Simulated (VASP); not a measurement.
GaReSi:

```
Ga Si Re
1.0
     3.21031    0.00000    0.00000
     0.00000    3.21031    0.00000
     0.00000    0.00000    8.11543
Ga Si Re
2 2 2
Direct
  0.50000 0.00000 0.91366
  0.00000 0.50000 0.08634
  0.00000 0.50000 0.41552
  0.50000 0.00000 0.58448
  0.00000 0.50000 0.72877
  0.50000 0.00000 0.27123
```

Base run:

- Program: VASP 6.6.1
- Functional: r2SCAN
- Potentials or basis: VASP PAW PBE potentials, release 64 (Ga_d, Si, Re)
- Cutoff: 520 eV
- k mesh: 12 × 12 × 6
- Occupations: gaussian, width 0.01 eV
- Spin: no spin polarisation

Its results: band gap on the k mesh 0.38 eV (least direct gap 1.01 eV); pressure -4.9 GPa; largest force 0.101 eV/Å.

Q: The run is repeated on the same cell with these changes: functional from r2SCAN to LDA; potentials or basis from VASP PAW PBE potentials, release 64 (Ga_d, Si, Re) to VASP PAW LDA potentials, release 64 (Ga_d, Si, Re). What comes out?

A: Band gap on the k mesh 0.16 eV (least direct gap 0.83 eV); pressure -9.4 GPa; largest force 0.134 eV/Å.

Caveats: the cell stands under tension; spin-orbit coupling is left out, which moves the levels of the heavy elements; the PAW data sets were made with another functional, which shifts forces and pressure a little (at least some runs).

A k mesh can miss the band edges.

Wall time of the runs with 6 atoms in the input: LDA single point, 2.1 min; r2SCAN single point, 9.2 min. They ran on one MPI rank of AMD EPYC 9R45 (Zen 5). Launch command: `mpirun -np 1 vasp_std > vasp.out`. This isn't a like-for-like benchmark. The hosts were shared with other jobs, which can slow a run.
